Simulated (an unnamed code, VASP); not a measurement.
**WS2: VASP beside the unnamed code**

POSCAR

```
WS2
1.0
    3.1816189138      0.0000000029      0.0000000000
   -1.5908094594      2.7553628031      0.0000000000
    0.0000000000      0.0000000000     13.0673796469
W S
2 4
Direct
    0.3333333333      0.6666666667      0.2500000000
    0.6666666667      0.3333333333      0.7500000000
    0.3333333333      0.6666666667      0.6306574650
    0.6666666667      0.3333333333      0.1306574650
    0.3333333333      0.6666666667      0.8693425350
    0.6666666667      0.3333333333      0.3693425350
```

The input INCAR.step1:

```
PREC     = Accurate       # precision mode
ENCUT    = 520            # plane-wave cutoff, eV
ISMEAR   = 0              # smearing method
SIGMA    = 0.01           # smearing width, eV
LREAL    = F              # projectors in reciprocal space
LASPH    = T              # aspherical terms in the spheres
NELM     = 100            # most SCF steps
NBANDS   = 35             # bands
GGA      = PE             # functional
ALGO     = Normal         # electronic algorithm
EDIFF    = 1E-4           # SCF threshold, eV
LWAVE    = T              # write WAVECAR
LCHARG   = F              # write CHGCAR
```

File INCAR.step2:

```
PREC     = Accurate       # precision mode
ENCUT    = 520            # plane-wave cutoff, eV
EDIFF    = 1E-6           # SCF threshold, eV
ISMEAR   = 0              # smearing method
SIGMA    = 0.01           # smearing width, eV
LREAL    = F              # projectors in reciprocal space
LASPH    = T              # aspherical terms in the spheres
NELM     = 100            # most SCF steps
ALGO     = Normal         # electronic algorithm
ISIF     = 2              # what is computed and relaxed
LWAVE    = F              # write WAVECAR
LCHARG   = F              # write CHGCAR
METAGGA  = R2SCAN         # meta-GGA
LMIXTAU  = T            
NBANDS   = 35             # bands
ISTART   = 1
```

KPOINTS

```
Automatic mesh
0
Gamma
  12 12 2
```

Input for the unnamed code:

```yaml
crystal:
  lattice:
    - [3.1816189138, 2.9e-09, 0.0]
    - [-1.5908094594, 2.7553628031, 0.0]
    - [0.0, 0.0, 13.0673796469]
  atoms:
    - { symbol: W, position: [0.3333333333, 0.6666666667, 0.25] }
    - { symbol: W, position: [0.6666666667, 0.3333333333, 0.75] }
    - { symbol: S, position: [0.3333333333, 0.6666666667, 0.630657465] }
    - { symbol: S, position: [0.6666666667, 0.3333333333, 0.130657465] }
    - { symbol: S, position: [0.3333333333, 0.6666666667, 0.869342535] }
    - { symbol: S, position: [0.6666666667, 0.3333333333, 0.369342535] }
basis:
  ecutwfc: 500
  xc_grid: 3
kpoints:
  mp_grid: { grid: [12, 12, 2] }
  band_path: { path: [VBM, CBM], npoints: 2 }
hamiltonian:
  xc: r2scan
scf:
  occupations: { method: gaussian, width: 0.01 }
output:
  forces: true
  stress: true
  eigenvalues: true
```

Alike in both runs: task single point; functional r2SCAN; k mesh 12 × 12 × 2; occupations gaussian, width 0.01 eV; no spin polarisation.

```csv
,VASP,unnamed code
version,VASP 6.6.1,unnamed code
potentials or method,"VASP PAW PBE potentials, release 64 (W_sv, S)","scalar-relativistic, plane waves, PAW"
plane-wave cutoff (eV),520,500
valence electrons in the cell,52,52
```

The unnamed code gave:

```
gap on the k mesh at the Fermi level (eV)                     : 1.37
least direct gap on the mesh (eV)                             : 1.88
pressure (GPa)                                                : 0.0
traceless stress, the component that is largest in VASP (GPa) : 0.00
rms of the force components (eV/Å)                            : 0.000
```

Q: Which values does VASP return?

A: gap on the k mesh at the Fermi level (eV): 1.38; least direct gap on the mesh (eV): 1.88; pressure (GPa): 0.2; traceless stress, the component that is largest in VASP (GPa): -0.05; rms of the force components (eV/Å): 0.010.

VASP's potentials were made for PBE, not for r2SCAN. Atom by atom the forces differ by 0.010 eV/Å (rms over components).

Neither program's run includes spin-orbit coupling.

Time and hardware:

- unnamed code: 5.9 s of wall time on 8 threads of an AMD EPYC 7R43 (Zen 3), started by `dft run input.yaml --threads 8 --pin off --max-ram 20480MiB --backend cpu --events-out ev --progress --plain --runs-dir out`.

Each run was timed once on a shared host, so it is rough. A time includes anything else that the run computed. The unnamed code was a development build. These times show the scale of the cost.
